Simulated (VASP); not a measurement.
# PbS (Galena) (Fm-3m) in VASP: single point with PBE

Aim: the single point of PbS (Galena) with PBE.

All numbers are computed with VASP 6.6.1; they aren't measurements. Logs are shortened: lines on timing, memory, paths and dates and some standing lists are left out, and cuts for length are marked.

### 1 The cell of the first run

It takes space group Fm-3m (No. 225, cubic). Conventional cell: a = 5.941 Å, b = 5.941 Å, c = 5.941 Å, α = 90.00°, β = 90.00°, γ = 90.00°. Pb (site symmetry m-3m) has 6 S at 2.97 Å within 3.9 Å. S (site symmetry m-3m) has 6 Pb at 2.97 Å within 3.9 Å.

### 2 Single point, PBE

File INCAR:

```
PREC = Accurate
ENCUT = 500
EDIFF = 1E-6
ISMEAR = 0
SIGMA = 0.01
LREAL = False
LASPH = True
NELM = 120
ALGO = Normal
ISIF = 2
LWAVE = False
LCHARG = False
GGA = PE
NBANDS = 17
GGA_COMPAT = False
```

File KPOINTS:

```
regular mesh
0
Gamma
  8 8 8
```

File POSCAR:

```
PbS
1.0
    0.0000000000      2.9705683225      2.9705683225
    2.9705683225      0.0000000000      2.9705683225
    2.9705683225      2.9705683225      0.0000000000
Pb S
1 1
Direct
    0.0000000000      0.0000000000      0.0000000000
    0.5000000000      0.5000000000      0.5000000000
```

Potentials or basis: VASP PAW PBE potentials, release 64 (Pb_d, S).

Command:

```sh
$ cat potpaw_PBE.64/Pb_d/POTCAR potpaw_PBE.64/S/POTCAR > POTCAR
$ mpirun -np 1 vasp_std > vasp.out
```

OUTCAR:

```text
PREC = Accurate
   ENCUT = 500
   EDIFF = 1E-6
   ISMEAR = 0
   LREAL = False
   LASPH = True
   NELM = 120
   ISIF = 2
   GGA = PE

 ion  position               nearest neighbor table
   1  0.000  0.000  0.000-   2 2.97   2 2.97   2 2.97   2 2.97   2 2.97   2 2.97
   2  0.500  0.500  0.500-   1 2.97   1 2.97   1 2.97   1 2.97   1 2.97   1 2.97

  LATTYP: Found a face centered cubic cell.
 ALAT       =     5.9411366450

  Lattice vectors:

 A1 = (   0.0000000000,   2.9705683225,   2.9705683225)
 A2 = (   2.9705683225,   0.0000000000,   2.9705683225)
 A3 = (   2.9705683225,   2.9705683225,   0.0000000000)

Analysis of symmetry for initial positions (statically):
=====================================================================
 Subroutine PRICEL returns:
 Original cell was already a primitive cell.

 Routine SETGRP: Setting up the symmetry group for a
 face centered cubic supercell.

 Subroutine GETGRP returns: Found 48 space group operations
 (whereof 48 operations were pure point group operations)
 out of a pool of 48 trial point group operations.

The static configuration has the point symmetry O_h .

Analysis of symmetry for dynamics (positions and initial velocities):
=====================================================================
 Subroutine PRICEL returns:
 Original cell was already a primitive cell.

 Routine SETGRP: Setting up the symmetry group for a
 face centered cubic supercell.

 Subroutine GETGRP returns: Found 48 space group operations
 (whereof 48 operations were pure point group operations)
 out of a pool of 48 trial point group operations.

The dynamic configuration has the point symmetry O_h .

 Subroutine INISYM returns: Found 48 space group operations
 (whereof 48 operations are pure point group operations),
 and found     1 'primitive' translations

----------------------------------------------------------------------------------------

                                     Primitive cell

  volume of cell :      52.4262

  direct lattice vectors                    reciprocal lattice vectors
     0.000000000  2.970568323  2.970568323    -0.168317960  0.168317960  0.168317960
     2.970568323  0.000000000  2.970568323     0.168317960 -0.168317960  0.168317960
     2.970568323  2.970568323  0.000000000     0.168317960  0.168317960 -0.168317960

  length of vectors
     4.201018010  4.201018010  4.201018010     0.291535258  0.291535258  0.291535258

  position of ions in fractional coordinates (direct lattice)
     0.000000000  0.000000000  0.000000000
     0.500000000  0.500000000  0.500000000

  ion indices of the primitive-cell ions
   primitive index   ion index
                 1           1
                 2           2

----------------------------------------------------------------------------------------

 KPOINTS: regular mesh

Automatic generation of k-mesh.
 Grid dimensions read from file:
 generate k-points for:    8    8    8

 Generating k-lattice:

  Cartesian coordinates                     Fractional coordinates (reciprocal lattice)
    -0.021039745  0.021039745  0.021039745     0.125000000  0.000000000  0.000000000
     0.021039745 -0.021039745  0.021039745     0.000000000  0.125000000  0.000000000
     0.021039745  0.021039745 -0.021039745     0.000000000  0.000000000  0.125000000

  Length of vectors
     0.036441907  0.036441907  0.036441907

  Shift w.r.t. Gamma in fractional coordinates (k-lattice)
     0.000000000  0.000000000  0.000000000

 Subroutine IBZKPT returns following result:
 ===========================================

 Found     29 irreducible k-points:

 Following reciprocal coordinates:
            Coordinates               Weight
  0.000000  0.000000  0.000000      1.000000
  0.125000  0.000000  0.000000      8.000000
  0.250000  0.000000  0.000000      8.000000
  0.375000  0.000000  0.000000      8.000000
  0.500000  0.000000  0.000000      4.000000
  0.125000  0.125000  0.000000      6.000000
[... 16 lines left out ...]
  0.500000  0.250000  0.125000     48.000000
 -0.375000  0.250000  0.125000     24.000000
 [... further k-points ...]
   k-points           NKPTS =     29   k-points in BZ     NKDIM =     29   number of bands    NBANDS=     17
   number of dos      NEDOS =    301   number of ions     NIONS =      2
   total plane-waves  NPLWV =  32768
   dimension x,y,z NGX =    32 NGY =   32 NGZ =   32
   dimension x,y,z NGXF=    64 NGYF=   64 NGZF=   64
   ions per type =               1   1
   NGX,Y,Z   is equivalent  to a cutoff of  12.66, 12.66, 12.66 a.u.
   NGXF,Y,Z  is equivalent  to a cutoff of  25.33, 25.33, 25.33 a.u.
 SYSTEM =  unknown system
   PREC   = accura    normal or accurate (medium, high low for compatibility)
   ISTART =      0    job   : 0-new  1-cont  2-samecut
   ICHARG =      2    charge: 1-file 2-atom 10-const
   ISPIN  =      1    spin polarized calculation?
   LNONCOLLINEAR =      F non collinear calculations
   LSORBIT =      F    spin-orbit coupling
   LASPH  =      T    aspherical Exc in radial PAW
   ENCUT  =  500.0 eV  36.75 Ry    6.06 a.u.   7.66  7.66  7.66*2*pi/ulx,y,z
   NELM   =    120;   NELMIN=  2; NELMDL= -5     # of ELM steps
   EDIFF  = 0.1E-05   stopping-criterion for ELM
   LREAL  =      F    real-space projection
   EDIFFG = 0.1E-04   stopping-criterion for IOM
   NSW    =      0    number of steps for IOM
   IBRION =     -1    ionic relax: 0-MD 1-quasi-New 2-CG
   NFREE  =      0    steps in history (QN), initial steepest desc. (CG)
   ISIF   =      2    stress and relaxation
   ISYM   =      2    0-nonsym 1-usesym 2-fastsym
   POTIM  = 0.5000    time-step for ionic-motion
   TEBEG  =    0.0;   TEEND  =   0.0 temperature during run
   PSTRESS=    0.0 pullay stress
   NELECT =      20.0000    total number of electrons
   NUPDOWN=      -1.0000    fix difference up-down
   EMIN   =  10.00;   EMAX   =-10.00  energy-range for DOS
   EFERMI =   0.00;   METHOD = LEGACY
   ISMEAR =     0;   SIGMA  =   0.01  broadening in eV -4-tet -1-fermi 0-gaus
   EFERMI_NEDOS =   21; number of points for ismear=-14 and -15
   IALGO  =     38    algorithm
   IMIX   =      4    mixing-type and parameters
     AMIX     =   0.40;   BMIX     =  1.00
     AMIX_MAG =   1.60;   BMIX_MAG =  1.00
  volume/ion in A,a.u.               =      26.21       176.89
  Fermi-wavevector in a.u.,A,eV,Ry     =   1.187322  2.243714 19.180598  1.409734
  Thomas-Fermi vector in A             =   2.323476
   LORBIT       =      0    0 simple, 1 ext, 2 COOP (PROOUT), +10 PAW based schemes
   GGA     = PE    functional components
   LHFCALC =     F    Hartree Fock is set to
   AEXX    =    0.0000 exact exchange contribution
   IVDW    =     0    specifies the selected vdW correction
   LEPSILON=     F    determine dielectric tensor
   LRPA    =     F    only Hartree local field effects (RPA)
 non-spin polarized calculation
 Gauss-broadening in eV      SIGMA  =   0.01
  energy-cutoff  :      500.00
  volume of cell :       52.43
 maximum number of plane-waves:      1363
   NGX = 15   NGY = 15   NGZ = 15

 number of electron      19.9999999 magnetization

 Free energy of the ion-electron system (eV)
  ---------------------------------------------------
  ext. energy  EPLUGINS =         0.00000000
  ---------------------------------------------------
  free energy    TOTEN  =        -8.75929018 eV

  energy without entropy =       -8.75929018  energy(sigma->0) =       -8.75929018

 E-fermi :   5.8815     XC(G=0):  -9.6594

 val. band max:        5.7535321295   @ k =   0.5000   0.0000   0.0000
 cond. band min:       6.1354708398   @ k =   0.5000   0.0000   0.0000
 fundamental gap:      0.3819387103
 Fermi energy:         5.8814639952

 k-point     1 :       0.0000    0.0000    0.0000
  band No.  band energies     occupation
      1     -11.0577      2.00000
      2     -11.0577      2.00000
      3     -11.0577      2.00000
      4     -11.0411      2.00000
      5     -11.0411      2.00000
      6      -7.7950      2.00000
[... 9 lines left out ...]
     16      12.5014      0.00000
     17      14.4309      0.00000

 k-point     2 :       0.1250    0.0000    0.0000
  band No.  band energies     occupation
      1     -11.0570      2.00000
      2     -11.0548      2.00000
      3     -11.0548      2.00000
      4     -11.0419      2.00000
      5     -11.0419      2.00000
      6      -7.6630      2.00000
[... 9 lines left out ...]
     16      12.8699      0.00000
     17      15.6196      0.00000

 k-point     3 :       0.2500    0.0000    0.0000
  band No.  band energies     occupation
      1     -11.0605      2.00000
      2     -11.0605      2.00000
      3     -11.0556      2.00000
      4     -11.0309      2.00000
      5     -11.0309      2.00000
      6      -7.2964      2.00000
[... 9 lines left out ...]
     16      13.7184      0.00000
     17      17.6299      0.00000

 k-point     4 :       0.3750    0.0000    0.0000
  band No.  band energies     occupation
      1     -11.0702      2.00000
      2     -11.0702      2.00000
      3     -11.0547      2.00000
      4     -11.0158      2.00000
      5     -11.0158      2.00000
      6      -6.8212      2.00000
[... 9 lines left out ...]
     16      14.9424      0.00000
     17      17.5335      0.00000
[... 343 lines left out ...]
      1     -11.0884      2.00000
      2     -11.0613      2.00000
      3     -11.0476      2.00000
      4     -11.0292      2.00000
      5     -11.0198      2.00000
      6      -6.9793      2.00000
[... 9 lines left out ...]
     16      15.6248      0.00000
     17      15.9447      0.00000

 k-point    23 :       0.5000    0.2500    0.1250
  band No.  band energies     occupation
      1     -11.1034      2.00000
      2     -11.0558      2.00000
      3     -11.0501      2.00000
      4     -11.0242      2.00000
      5     -11.0131      2.00000
      6      -6.5567      2.00000
[... 9 lines left out ...]
     16      16.0384      0.00000
     17      17.0466      0.00000

 k-point    24 :      -0.3750    0.2500    0.1250
  band No.  band energies     occupation
      1     -11.1089      2.00000
      2     -11.0583      2.00000
      3     -11.0418      2.00000
      4     -11.0291      2.00000
      5     -11.0085      2.00000
      6      -6.3434      2.00000
[... 9 lines left out ...]
     16      16.6760      0.00000
     17      16.9308      0.00000

 [... further k-points ...]

------------------------ aborting loop because EDIFF is reached ----------------------------------------

  FORCE on cell =-STRESS in cart. coord.  units (eV):
  Direction    XX          YY          ZZ          XY          YZ          ZX
  --------------------------------------------------------------------------------------
  -------------------------------------------------------------------------------------
  Total        0.6035848      0.6035848      0.6035848      0.0000000     -0.0000000      0.0000000
  in kB       18.4459159     18.4459159     18.4459159      0.0000000     -0.0000000      0.0000000
  external PRESSURE =      18.4459159 kB  Pullay stress =       0.0000000 kB

 VOLUME and BASIS-vectors are now :
 -----------------------------------------------------------------------------
  energy-cutoff  :      500.00
  volume of cell :       52.43
      direct lattice vectors                 reciprocal lattice vectors
     0.000000000  2.970568323  2.970568323    -0.168317960  0.168317960  0.168317960
     2.970568323  0.000000000  2.970568323     0.168317960 -0.168317960  0.168317960
     2.970568323  2.970568323  0.000000000     0.168317960  0.168317960 -0.168317960

 POSITION                                       TOTAL-FORCE (eV/Angst)
 -----------------------------------------------------------------------------------
      0.00000      0.00000      0.00000        -0.000000     -0.000000     -0.000000
      2.97057      2.97057      2.97057         0.000000      0.000000      0.000000
 -----------------------------------------------------------------------------------
    total drift:                                0.000000     -0.000000     -0.000000

  FREE ENERGIE OF THE ION-ELECTRON SYSTEM (eV)
  ---------------------------------------------------
  free  energy   TOTEN  =        -8.7592901848 eV

  energy  without entropy=       -8.7592901848  energy(sigma->0) =       -8.75929018
```

Wall time 26 s (1 thread of Intel Xeon 8259CL, shared host); peak memory 0.18 GiB.

Results:

```
Free energy            : -8.7593 eV
Pressure               : 1.8 GPa
Band gap on the k mesh : 0.38 eV, direct
```

Caveat: spin-orbit coupling is left out, which moves the levels of the heavy elements.
